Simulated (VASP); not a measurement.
Crystal: BaGaSiCl.

```
Ba Ga Si Cl
1.0
     4.02186    0.00000    0.00000
     0.00000    4.02186    0.00000
     0.00000    0.00000    5.67324
Ba Ga Si Cl
1 1 1 1
Direct
  0.00000 0.00000 0.00000
  0.50000 0.50000 0.50000
  0.00000 0.00000 0.50000
  0.50000 0.50000 0.00000
```

The cell was generated, and may not be a known phase.

* Program: VASP 6.6.1
* Task: relaxation of cell and atoms
* Functional: PBE
* Potentials or basis: VASP PAW PBE potentials, release 64 (Ba_sv, Ga_d, Si, Cl)
* Cutoff: 500 eV
* k mesh: 4 × 4 × 3
* Occupations: gaussian, width 0.15 eV
* Spin: no spin polarisation

At the start: pressure 12.7 GPa; volume 22.94 Å³/atom.

Question: Where does the relaxation end?

Answer: Over 6 steps the energy falls by 267.3 meV/atom and the volume is 29.69 Å³/atom (+29.4 %); space group P4/mmm (No. 123, to 0.1 Å) before and after.

Step by step:
| step | energy change (eV) | largest force (eV/Å) | pressure (GPa) | volume (Å³) |
| --- | --- | --- | --- | --- |
| 1 | 0.0000 | 0.0000 | 12.65 | 91.77 |
| 2 | -0.9733 | 0.0000 | 0.00 | 117.84 |
| 3 | -0.9735 | 0.0000 | -1.24 | 123.44 |
| 4 | -0.9791 | 0.0000 | -0.73 | 120.98 |
| 5 | -1.0499 | 0.0000 | -0.26 | 119.87 |
| 6 | -1.0692 | 0.0000 | 0.37 | 118.78 |

Final structure:
```
Ba Ga Si Cl
1.0
     4.17537    0.00000    0.00000
     0.00000    4.17537    0.00000
     0.00000    0.00000    6.81318
Ba Ga Si Cl
1 1 1 1
Direct
  0.00000 0.00000 0.00000
  0.50000 0.50000 0.50000
  0.00000 0.00000 0.50000
  0.50000 0.50000 0.00000
```

Caveat: the k points lie up to 0.38 Å⁻¹ apart in the final cell, too coarse for converged energies and pressures of a metal; the volume moved by over 15 % at a fixed basis, so the end points are rough.

Run time: the PBE cell relaxation behind this (4 atoms in its input) needed 2.2 min on one MPI rank of Intel Xeon (Emerald Rapids). The command was `mpirun -np 1 vasp_std > vasp.out`. The host was shared with other jobs, which can slow a run.
